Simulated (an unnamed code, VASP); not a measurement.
# V: VASP beside the unnamed code

POSCAR

```
V
1.0
   -1.4938833019      1.4938833019      1.4938833019
    1.4938833019     -1.4938833019      1.4938833019
    1.4938833019      1.4938833019     -1.4938833019
V
1
Direct
    0.0000000000      0.0000000000      0.0000000000
```

File INCAR.step1:

```
SYSTEM = V
PREC = Accurate ; ENCUT = 520
ISMEAR = -1 ; SIGMA = 0.05
LREAL = .False. ; LASPH = .True.
NELM = 150 ; ISPIN = 2
MAGMOM = 2 ; LMAXMIX = 4
NBANDS = 16 ; GGA = PE
ALGO = Normal ; EDIFF = 1E-4
LWAVE = .True. ; LCHARG = .False.
```

Contents of INCAR.step2:

```
SYSTEM = V
PREC = Accurate ; ENCUT = 520
EDIFF = 1E-6 ; ISMEAR = -1
SIGMA = 0.05 ; LREAL = .False.
LASPH = .True. ; NELM = 150
ALGO = Normal ; ISIF = 2
LWAVE = .False. ; LCHARG = .False.
ISPIN = 2 ; MAGMOM = 2
LORBIT = 11 ; LMAXMIX = 4
METAGGA = R2SCAN ; LMIXTAU = .True.
IVDW = 12 ; VDW_S6 = 1.0
VDW_S8 = 0.78981345 ; VDW_A1 = 0.49484001
VDW_A2 = 5.73083694 ; NBANDS = 16
ISTART = 1
```

The input KPOINTS:

```
regular mesh
0
Gamma
  12 12 12
  0 0 0
```

The input input.yaml:

```yaml
crystal:
  lattice:
    - [-1.4938833019, 1.4938833019, 1.4938833019]
    - [1.4938833019, -1.4938833019, 1.4938833019]
    - [1.4938833019, 1.4938833019, -1.4938833019]
  atoms:
    - { symbol: V, position: [0.0, 0.0, 0.0], spin: 2.0 }
hamiltonian:
  xc: r2scan
  pseudopotentials: { kind: paw }
  dispersion: d3bj
magnetization:
  spin_polarized: true
kpoints:
  mp_grid: { grid: [12, 12, 12] }
scf:
  occupations: { method: fermi_dirac, width: 0.05 }
output:
  forces: true
  stress: true
  eigenvalues: true
```

Alike in both runs: task single point; functional r2SCAN; dispersion D3(BJ); k mesh 12 × 12 × 12; occupations fermi-dirac, width 0.05 eV; collinear spin.

|  | VASP | unnamed code |
| --- | --- | --- |
| version | VASP 6.6.1 | unnamed code |
| potentials or method | VASP PAW PBE potentials, release 64 (V_sv) | unnamed-code PAW |
| plane-wave cutoff (eV) | 520 | 500 |
| valence electrons in the cell | 13 | 13 |

```tsv
	VASP	unnamed code	unnamed code less VASP
gap on the k mesh at the Fermi level (eV)	none	none	-
pressure (GPa)	-4.1	-3.6	+0.54
net moment per atom (μB)	0.00	0.49	+0.487
size of the moment on the site where the two differ most (μB)	0.00	0.39	+0.392
```

The net moments are unlike, so the other rows may belong to different states. VASP's potentials were made for PBE, not for r2SCAN. Site moments also hang on the region over which each program counts them. A gap of «none» marks a metal or a gap that the smearing closes.

Noted on the unnamed code's run: the magnetic or orbital state may not be the lowest.

Cost of the runs:

|  | VASP | unnamed code |
| --- | --- | --- |
| wall time | not given | 6.4 s |
| run on | 1 core | 2 threads |
| processor | Intel Xeon 6975P-C (Granite Rapids) | Arm Neoverse N1 |
| launch command | `mpirun -np 1 vasp_std > vasp.out` | `dft run input.yaml --threads 2 --pin off --max-ram 5120MiB --backend cpu --events-out ev --progress --plain --runs-dir out` |

Each time is that of a single run on a host shared with other jobs, which can slow it. A time includes anything else that the run computed. The unnamed code was a development build.
